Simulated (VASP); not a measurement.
Wanted: the native input for a VASP 6.6.1 run.

| Item | Value |
| --- | --- |
| Task | single point |
| Functional | PBE |
| Dispersion | D3(BJ) |
| Potentials or basis | VASP PAW PBE potentials, release 64 (Si) |
| Cutoff | 400 eV |
| k mesh | 15 × 15 × 1 |
| Occupations | gaussian, width 0.1 eV |
| Spin | no spin polarisation |
| Dipole correction | yes |
| Further INCAR settings | ALGO = Normal; EDIFF = 1e-06; NBANDS = 11; NELMDL = -8 |

The structure of Si lies in POSCAR:

```
Si
1.0
    3.8540000000      0.0000000000      0.0000000000
   -1.9270000000      3.3376619062      0.0000000000
    0.0000000000      0.0000000000     28.0000000000
Si
2
Direct
    0.3333333333      0.6666666667      0.5127500000
    0.6666666667      0.3333333333      0.4872500000
```

The input as run:

INCAR

```
ALGO = Normal ; DIPOL = 0.5 0.5 0.500
EDIFF = 1E-6 ; ENCUT = 400
GGA = PE ; GGA_COMPAT = F
IDIPOL = 3 ; ISIF = 2
ISMEAR = 0 ; IVDW = 12
LASPH = T ; LCHARG = T
LDIPOL = T ; LELF = T
LREAL = F ; LVACPOTAV = T
LVHAR = T ; LWAVE = F
NBANDS = 11 ; NELM = 120
NELMDL = -8 ; PREC = Accurate
SIGMA = 0.1
```

KPOINTS

```
k-points
0
Gamma
  15 15 1
```

Potentials or basis: VASP PAW PBE potentials, release 64 (Si).

Run with:

```bash
$ cat potpaw_PBE.64/Si/POTCAR > POTCAR
$ mpirun -np 1 vasp_std > vasp.out
```

Results of the run:

| Quantity | Value |
| --- | --- |
| Largest force | 0.811 eV/Å |
| Band gap on the k mesh | zero (filled and empty bands touch) |
| Dispersion energy per atom | -0.190 eV |

Run time: 2.1 min on 1 thread of Intel Xeon 8481C, with other jobs on the host, peak memory 0.41 GiB.
